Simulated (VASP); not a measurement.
# NaBeF3 (Pmc2_1) in VASP: relaxation of cell and atoms with PBE

Aim: the relaxation of cell and atoms of NaBeF3 with PBE.

Program: VASP 6.6.1. These are calculated values, not measurements. Logs are shortened: lines on timing, memory, paths and dates and some standing lists are left out, and cuts for length are marked.

## (1) The cell of the first run

The structure is orthorhombic, space group Pmc2_1 (No. 26). Conventional cell: a = 2.945 Å, b = 5.115 Å, c = 9.665 Å, α = 90.00°, β = 90.00°, γ = 90.00°. Within 3.0 Å of Na (site symmetry m) lie 5 F at 2.19 to 2.31 Å and 2 Na at 2.94 Å. Within 2.0 Å of Be (site symmetry m) lie 4 F at 1.51 to 1.71 Å. F (site symmetry m) has 2 Be at 1.71 Å and 1 Na at 2.31 Å within 2.4 Å. F (site symmetry m) has 1 Be at 1.52 Å within 2.0 Å. F (site symmetry m) has 1 Be at 1.51 Å within 2.0 Å.

## (2) Relaxation of cell and atoms, PBE

File INCAR:

```
SYSTEM = NaBeF3
PREC = Accurate
ENCUT = 600
EDIFF = 1E-7
ISMEAR = 0
SIGMA = 0.1
LREAL = .False.
LASPH = .True.
NELM = 100
ALGO = Normal
ISIF = 3
LWAVE = .False.
LCHARG = .False.
GGA = PE
IBRION = 2
NSW = 90
EDIFFG = -0.04
```

File KPOINTS:

```
Automatic mesh
0
Gamma
  6 4 2
  0 0 0
```

File POSCAR:

```
NaBeF3
1.0
    2.9448002807      0.0000000000      0.0000000000
    0.0000000000      5.1154580972      0.0000000000
    0.0000000000      0.0000000000      9.6649370276
Na Be F
2 2 6
Direct
    0.0000000000      0.2318240217      0.9020502578
    0.0000000000      0.7681759783      0.4020502578
    0.5000000000      0.2517558050      0.2231703862
    0.5000000000      0.7482441950      0.7231703862
    0.0000000000      0.3743800324      0.2847174498
    0.0000000000      0.6256199676      0.7847174498
    0.5000000000      0.9697420281      0.2718354341
    0.5000000000      0.0302579719      0.7718354341
    0.5000000000      0.3025923216      0.0687509213
    0.5000000000      0.6974076784      0.5687509213
```

Potentials or basis: VASP PAW PBE potentials, release 64 (Na_pv, Be, F).

Run with:

```console
$ cat potpaw_PBE.64/Na_pv/POTCAR potpaw_PBE.64/Be/POTCAR potpaw_PBE.64/F/POTCAR > POTCAR
$ mpirun -np 1 vasp_std > vasp.out
```

OUTCAR:

```text
SYSTEM = NaBeF3
   PREC = Accurate
   ENCUT = 600
   EDIFF = 1E-7
   ISMEAR = 0
   LREAL = .False.
   LASPH = .True.
   NELM = 100
   ISIF = 3
   GGA = PE
   IBRION = 2
   NSW = 90
   EDIFFG = -0.04

 ion  position               nearest neighbor table
   1  0.000  0.232  0.902-   8 2.19   8 2.19   9 2.21   9 2.21   6 2.31
   2  0.000  0.768  0.402-   7 2.19   7 2.19  10 2.21  10 2.21   5 2.31
   3  0.500  0.252  0.223-   9 1.51   7 1.52   5 1.71   5 1.71
   4  0.500  0.748  0.723-  10 1.51   8 1.52   6 1.71   6 1.71
   5  0.000  0.374  0.285-   3 1.71   3 1.71   2 2.31
   6  0.000  0.626  0.785-   4 1.71   4 1.71   1 2.31
   7  0.500  0.970  0.272-   3 1.52   2 2.19   2 2.19
   8  0.500  0.030  0.772-   4 1.52   1 2.19   1 2.19
   9  0.500  0.303  0.069-   3 1.51   1 2.21   1 2.21
  10  0.500  0.697  0.569-   4 1.51   2 2.21   2 2.21

  LATTYP: Found a simple orthorhombic cell.
 ALAT       =     2.9448002807
 B/A-ratio  =     1.7371154610
 C/A-ratio  =     3.2820348093

  Lattice vectors:

 A1 = (   2.9448002807,   0.0000000000,   0.0000000000)
 A2 = (   0.0000000000,   5.1154580972,   0.0000000000)
 A3 = (   0.0000000000,   0.0000000000,   9.6649370276)

Analysis of symmetry for initial positions (statically):
=====================================================================
 Subroutine PRICEL returns:
 Original cell was already a primitive cell.

 Routine SETGRP: Setting up the symmetry group for a
 simple orthorhombic supercell.

 Subroutine GETGRP returns: Found  4 space group operations
 (whereof  2 operations were pure point group operations)
 out of a pool of  8 trial point group operations.

The static configuration has the point symmetry C_1h.
 The point group associated with its full space group is C_2v.

Analysis of symmetry for dynamics (positions and initial velocities):
=====================================================================
 Subroutine PRICEL returns:
 Original cell was already a primitive cell.

 Routine SETGRP: Setting up the symmetry group for a
 simple orthorhombic supercell.

 Subroutine GETGRP returns: Found  4 space group operations
 (whereof  2 operations were pure point group operations)
 out of a pool of  8 trial point group operations.

The dynamic configuration has the point symmetry C_1h.
 The point group associated with its full space group is C_2v.

 Subroutine INISYM returns: Found  4 space group operations
 (whereof  2 operations are pure point group operations),
 and found     1 'primitive' translations

----------------------------------------------------------------------------------------

                                     Primitive cell

  volume of cell :     145.5926

  direct lattice vectors                    reciprocal lattice vectors
     2.944800281  0.000000000  0.000000000     0.339581603  0.000000000  0.000000000
     0.000000000  5.115458097  0.000000000     0.000000000  0.195485914  0.000000000
     0.000000000  0.000000000  9.664937028     0.000000000  0.000000000  0.103466789

  length of vectors
     2.944800281  5.115458097  9.664937028     0.339581603  0.195485914  0.103466789

  position of ions in fractional coordinates (direct lattice)
     0.000000000  0.231824022  0.902050258
     0.000000000  0.768175978  0.402050258
     0.500000000  0.251755805  0.223170386
     0.500000000  0.748244195  0.723170386
     0.000000000  0.374380032  0.284717450
     0.000000000  0.625619968  0.784717450
     0.500000000  0.969742028  0.271835434
     0.500000000  0.030257972  0.771835434
     0.500000000  0.302592322  0.068750921
     0.500000000  0.697407678  0.568750921

  ion indices of the primitive-cell ions
   primitive index   ion index
                 1           1
                 2           2
                 3           3
                 4           4
                 5           5
                 6           6
                 7           7
                 8           8
                 9           9
                10          10

----------------------------------------------------------------------------------------

 KPOINTS: Automatic mesh

Automatic generation of k-mesh.
 Grid dimensions read from file:
 generate k-points for:    6    4    2

 Generating k-lattice:

  Cartesian coordinates                     Fractional coordinates (reciprocal lattice)
     0.056596934  0.000000000  0.000000000     0.166666667  0.000000000  0.000000000
     0.000000000  0.048871478  0.000000000     0.000000000  0.250000000  0.000000000
     0.000000000  0.000000000  0.051733394     0.000000000  0.000000000  0.500000000

  Length of vectors
     0.056596934  0.048871478  0.051733394

  Shift w.r.t. Gamma in fractional coordinates (k-lattice)
     0.000000000  0.000000000  0.000000000

 Subroutine IBZKPT returns following result:
 ===========================================

 Found     24 irreducible k-points:

 Following reciprocal coordinates:
            Coordinates               Weight
  0.000000  0.000000  0.000000      1.000000
  0.166667  0.000000  0.000000      2.000000
  0.333333  0.000000  0.000000      2.000000
  0.500000  0.000000  0.000000      1.000000
  0.000000  0.250000  0.000000      2.000000
  0.166667  0.250000  0.000000      4.000000
[... 16 lines left out ...]
  0.333333  0.500000  0.500000      2.000000
  0.500000  0.500000  0.500000      1.000000
   k-points           NKPTS =     24   k-points in BZ     NKDIM =     24   number of bands    NBANDS=     36
   number of dos      NEDOS =    301   number of ions     NIONS =     10
   total plane-waves  NPLWV =  80640
   dimension x,y,z NGX =    24 NGY =   42 NGZ =   80
   dimension x,y,z NGXF=    48 NGYF=   84 NGZF=  160
   ions per type =               2   2   6
   NGX,Y,Z   is equivalent  to a cutoff of  13.55, 13.65, 13.76 a.u.
   NGXF,Y,Z  is equivalent  to a cutoff of  27.10, 27.30, 27.52 a.u.
 SYSTEM =  NaBeF3
   PREC   = accura    normal or accurate (medium, high low for compatibility)
   ISTART =      0    job   : 0-new  1-cont  2-samecut
   ICHARG =      2    charge: 1-file 2-atom 10-const
   ISPIN  =      1    spin polarized calculation?
   LNONCOLLINEAR =      F non collinear calculations
   LSORBIT =      F    spin-orbit coupling
   LASPH  =      T    aspherical Exc in radial PAW
   ENCUT  =  600.0 eV  44.10 Ry    6.64 a.u.   5.88 10.22 19.30*2*pi/ulx,y,z
   NELM   =    100;   NELMIN=  2; NELMDL= -5     # of ELM steps
   EDIFF  = 0.1E-06   stopping-criterion for ELM
   LREAL  =      F    real-space projection
   EDIFFG = -.4E-01   stopping-criterion for IOM
   NSW    =     90    number of steps for IOM
   IBRION =      2    ionic relax: 0-MD 1-quasi-New 2-CG
   NFREE  =      1    steps in history (QN), initial steepest desc. (CG)
   ISIF   =      3    stress and relaxation
   ISYM   =      2    0-nonsym 1-usesym 2-fastsym
   POTIM  = 0.5000    time-step for ionic-motion
   TEBEG  =    0.0;   TEEND  =   0.0 temperature during run
   PSTRESS=    0.0 pullay stress
   NELECT =      60.0000    total number of electrons
   NUPDOWN=      -1.0000    fix difference up-down
   EMIN   =  10.00;   EMAX   =-10.00  energy-range for DOS
   EFERMI =   0.00;   METHOD = LEGACY
   ISMEAR =     0;   SIGMA  =   0.10  broadening in eV -4-tet -1-fermi 0-gaus
   EFERMI_NEDOS =   21; number of points for ismear=-14 and -15
   IALGO  =     38    algorithm
   IMIX   =      4    mixing-type and parameters
     AMIX     =   0.40;   BMIX     =  1.00
     AMIX_MAG =   1.60;   BMIX_MAG =  1.00
  volume/ion in A,a.u.               =      14.56        98.25
  Fermi-wavevector in a.u.,A,eV,Ry     =   1.218275  2.302207 20.193696  1.484195
  Thomas-Fermi vector in A             =   2.353567
   LORBIT       =      0    0 simple, 1 ext, 2 COOP (PROOUT), +10 PAW based schemes
   GGA     = PE    functional components
   LHFCALC =     F    Hartree Fock is set to
   AEXX    =    0.0000 exact exchange contribution
   IVDW    =     0    specifies the selected vdW correction
   LEPSILON=     F    determine dielectric tensor
   LRPA    =     F    only Hartree local field effects (RPA)
 conjugate gradient relaxation of ions
 non-spin polarized calculation
 Gauss-broadening in eV      SIGMA  =   0.10
  energy-cutoff  :      600.00
  volume of cell :      145.59
 maximum number of plane-waves:      4904
 NGX is ok and might be reduce to    24

--------------------------------------- Ionic step        1  -------------------------------------------

 number of electron      60.0000005 magnetization

 Free energy of the ion-electron system (eV)
  ---------------------------------------------------
  ext. energy  EPLUGINS =         0.00000000
  ---------------------------------------------------
  free energy    TOTEN  =       -51.22169298 eV

  energy without entropy =      -51.22169298  energy(sigma->0) =      -51.22169298

------------------------ aborting loop because EDIFF is reached ----------------------------------------

  FORCE on cell =-STRESS in cart. coord.  units (eV):
  Direction    XX          YY          ZZ          XY          YZ          ZX
  --------------------------------------------------------------------------------------
  -------------------------------------------------------------------------------------
  Total       -0.3313473      0.5758781     -0.1968794      0.0000000      0.0000000      0.0000000
  in kB       -3.6463188      6.3372632     -2.1665640      0.0000000      0.0000000      0.0000000
  external PRESSURE =       0.1747935 kB  Pullay stress =       0.0000000 kB
[... 113 lines left out ...]
  FREE ENERGIE OF THE ION-ELECTRON SYSTEM (eV)
  ---------------------------------------------------
  free  energy   TOTEN  =       -51.2282404087 eV

  energy  without entropy=      -51.2282404087  energy(sigma->0) =      -51.22824041

[... ionic steps 4 to 18 ...]

--------------------------------------- Ionic step       19  -------------------------------------------

 number of electron      59.9999998 magnetization

------------------------ aborting loop because EDIFF is reached ----------------------------------------

  FORCE on cell =-STRESS in cart. coord.  units (eV):
  Direction    XX          YY          ZZ          XY          YZ          ZX
  --------------------------------------------------------------------------------------
  -------------------------------------------------------------------------------------
  Total        0.1504152      0.1263278     -0.0462938      0.0000000      0.0000000      0.0000000
  in kB        1.6080459      1.3505347     -0.4949138      0.0000000      0.0000000      0.0000000
  external PRESSURE =       0.8212223 kB  Pullay stress =       0.0000000 kB
[... 73 lines left out ...]
  energy  without entropy=      -51.2556502565  energy(sigma->0) =      -51.25565026

--------------------------------------- Ionic step       21  -------------------------------------------

 number of electron      60.0000000 magnetization

 Free energy of the ion-electron system (eV)
  ---------------------------------------------------
  ext. energy  EPLUGINS =         0.00000000
  ---------------------------------------------------
  free energy    TOTEN  =       -51.25641610 eV

  energy without entropy =      -51.25641610  energy(sigma->0) =      -51.25641610

 E-fermi :  -3.2889     XC(G=0):  -7.4538

 val. band max:       -3.8318010591   @ k =   0.0000   0.0000   0.0000
 cond. band min:       2.8961001047   @ k =   0.0000   0.0000   0.0000
 fundamental gap:      6.7279011638
 Fermi energy:        -3.2889311342

 k-point     1 :       0.0000    0.0000    0.0000
  band No.  band energies     occupation
      1     -24.6131      2.00000
      2     -24.5920      2.00000
      3     -23.7929      2.00000
      4     -23.7890      2.00000
      5     -23.6590      2.00000
      6     -23.5946      2.00000
[... 962 lines left out ...]
  FREE ENERGIE OF THE ION-ELECTRON SYSTEM (eV)
  ---------------------------------------------------
  free  energy   TOTEN  =       -51.2564161000 eV

  energy  without entropy=      -51.2564161000  energy(sigma->0) =      -51.25641610

 reached required accuracy - stopping structural energy minimisation
```

It took 13 min on 1 thread of Intel Xeon 6975P-C (Granite Rapids), shared host; peak memory 0.34 GiB.

Results:

| Item | Value |
| --- | --- |
| Free energy | -51.2564 eV |
| Relaxed volume | 15.01 Å³/atom |
| Relaxed cell | a = 2.916 Å, b = 5.345 Å, c = 9.630 Å, α = 90.00°, β = 90.00°, γ = 90.00° |
| Space group after relaxing (to 0.1 Å) | Pmc2_1 (No. 26) |
| Energy gained by relaxing | 3.5 meV/atom |
| Ionic steps | 21 |
| Pressure after relaxing | 0.1 GPa |
| Largest force after relaxing | 0.030 eV/Å |
| Band gap on the k mesh | 6.73 eV |

Forces on the atoms (eV/Å):
```
Na   0.000 -0.022  0.020
Na   0.000  0.022  0.020
Be   0.000  0.023 -0.003
Be   0.000 -0.023 -0.003
F    0.000  0.015 -0.006
F    0.000 -0.015 -0.006
F    0.000 -0.002  0.003
F    0.000  0.002  0.003
F    0.000  0.003 -0.014
F    0.000 -0.003 -0.014
```

The path:
```csv
step,energy change (eV),largest force (eV/Å),pressure (GPa),volume (Å³)
1,0.0000,0.0906,0.02,145.59
2,-0.0041,0.0696,0.14,145.63
3,-0.0065,0.1822,0.34,145.67
4,-0.0086,0.1446,0.30,145.83
5,-0.0125,0.0888,0.19,146.30
6,-0.0100,0.2553,-0.02,147.23
7,-0.0132,0.1016,0.11,146.60
8,-0.0147,0.1034,0.08,146.82
9,-0.0182,0.1211,-0.04,147.49
10,-0.0211,0.1832,-0.28,148.84
11,-0.0225,0.1539,-0.24,148.96
12,-0.0256,0.0855,-0.15,149.33
13,-0.0259,0.2021,0.02,150.06
14,-0.0268,0.1174,-0.07,149.72
15,-0.0278,0.1020,-0.06,149.74
16,-0.0305,0.0572,-0.05,149.79
17,-0.0329,0.0603,-0.03,149.90
18,-0.0330,0.0747,-0.03,149.91
19,-0.0339,0.0504,0.08,149.87
20,-0.0340,0.0734,0.12,149.85
21,-0.0347,0.0299,0.07,150.06
```

Final structure:
```cif
data_structure
_symmetry_space_group_name_H-M 'P 1'
_symmetry_Int_Tables_number 1
_cell_length_a 2.9156
_cell_length_b 5.3445
_cell_length_c 9.6298
_cell_angle_alpha 90.000
_cell_angle_beta 90.000
_cell_angle_gamma 90.000
_cell_volume 150.06
loop_
_atom_site_label
_atom_site_type_symbol
_atom_site_fract_x
_atom_site_fract_y
_atom_site_fract_z
_atom_site_occupancy
Na1 Na 0.00000 0.24151 0.89739 1
Na2 Na 0.00000 0.75849 0.39739 1
Be1 Be 0.50000 0.25024 0.22380 1
Be2 Be 0.50000 0.74976 0.72380 1
F1 F 0.00000 0.38052 0.28058 1
F2 F 0.00000 0.61948 0.78058 1
F3 F 0.50000 0.98643 0.28087 1
F4 F 0.50000 0.01357 0.78087 1
F5 F 0.50000 0.28347 0.06788 1
F6 F 0.50000 0.71653 0.56788 1
```

A k mesh can miss the band edges.
